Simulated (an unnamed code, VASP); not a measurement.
# Two plane-wave programs on Al7Tl

The input INCAR:

```
ALGO     = Fast           # electronic algorithm
EDIFF    = 1E-7           # SCF threshold, eV
EDIFFG   = -0.01          # ionic threshold
ENCUT    = 600            # plane-wave cutoff, eV
GGA      = PE             # functional
IBRION   = 2              # ionic algorithm
ISIF     = 3              # what is computed and relaxed
ISMEAR   = 0              # smearing method
LASPH    = True           # aspherical terms in the spheres
LCHARG   = False          # write CHGCAR
LREAL    = False          # projectors in reciprocal space
LWAVE    = False          # write WAVECAR
NELM     = 60             # most SCF steps
NSW      = 100            # ionic steps
PREC     = Accurate       # precision mode
SIGMA    = 0.1            # smearing width, eV
```

KPOINTS

```
k-points
0
Gamma
  8 8 8
```

Contents of POSCAR:

```
Al7Tl
1.0
    5.5577486404      0.0000000000      0.0000000000
    0.0000000000      5.5577486404      0.0000000000
    0.0000000000      0.0000000000      5.5577486404
Al Tl
7 1
Direct
    0.5000000000      0.0000000000      0.0000000000
    0.0000000000      0.5000000000      0.0000000000
    0.0000000000      0.0000000000      0.5000000000
    0.0000000000      0.5000000000      0.5000000000
    0.5000000000      0.0000000000      0.5000000000
    0.5000000000      0.5000000000      0.0000000000
    0.5000000000      0.5000000000      0.5000000000
    0.0000000000      0.0000000000      0.0000000000
```

Input for the unnamed code:

```yaml
crystal:
  lattice:
    - [5.5577486404, 0.0, 0.0]
    - [0.0, 5.5577486404, 0.0]
    - [0.0, 0.0, 5.5577486404]
  atoms:
    - { symbol: Al, position: [0.5, 0.0, 0.0] }
    - { symbol: Al, position: [0.0, 0.5, 0.0] }
    - { symbol: Al, position: [0.0, 0.0, 0.5] }
    - { symbol: Al, position: [0.0, 0.5, 0.5] }
    - { symbol: Al, position: [0.5, 0.0, 0.5] }
    - { symbol: Al, position: [0.5, 0.5, 0.0] }
    - { symbol: Al, position: [0.5, 0.5, 0.5] }
    - { symbol: Tl, position: [0.0, 0.0, 0.0] }
basis:
  ecutwfc: 420
kpoints:
  mp_grid: { grid: [8, 8, 8] }
hamiltonian:
  xc: pbe
scf:
  occupations: { method: gaussian, width: 0.1 }
output:
  forces: true
  stress: true
  eigenvalues: true
  write_density: true
  write_potential: true
  elf: true
  volumetric_format: npy
relax:
  adjacent_minimum: "off"
  f_tol: 0.01
  max_steps: 80
  cell: { stress_tol: 0.05 }
```

Alike in both runs: task relaxation of cell and atoms; functional PBE; k mesh 8 × 8 × 8; occupations gaussian, width 0.1 eV; no spin polarisation.

```csv
,VASP,unnamed code
version,VASP 6.6.1,unnamed code
potentials or method,"VASP PAW PBE potentials, release 64 (Al, Tl_d)","scalar-relativistic, plane waves, PAW"
plane-wave cutoff (eV),600,420
valence electrons in the cell,34,34
```

```csv
,VASP,unnamed code,unnamed code less VASP
"gap on the k mesh at the Fermi level, each at its own relaxed structure (eV)",none,none,-
relaxed volume (Å³/atom),21.46,21.51,+0.051
relaxed length of the cell vector where the two differ most in proportion (Å),5.558,5.562,+0.0044
```

A gap of «none» marks a metal or a gap that the smearing closes.

Spin-orbit coupling is off throughout. Noted on VASP's run: the relaxation stopped at its first step, so nothing moved.

How long it took:

- unnamed code: 28 s of wall time on 1 thread of an Arm Neoverse V1, started by `dft run input.yaml --threads 1 --pin off --max-ram 2048MiB --backend cpu --events-out ev --progress --plain --runs-dir out`.

Each time is that of a single run on a host shared with other jobs, which can slow it. The unnamed code's time covers its whole relaxation, of 3 steps. The unnamed code was a development build.
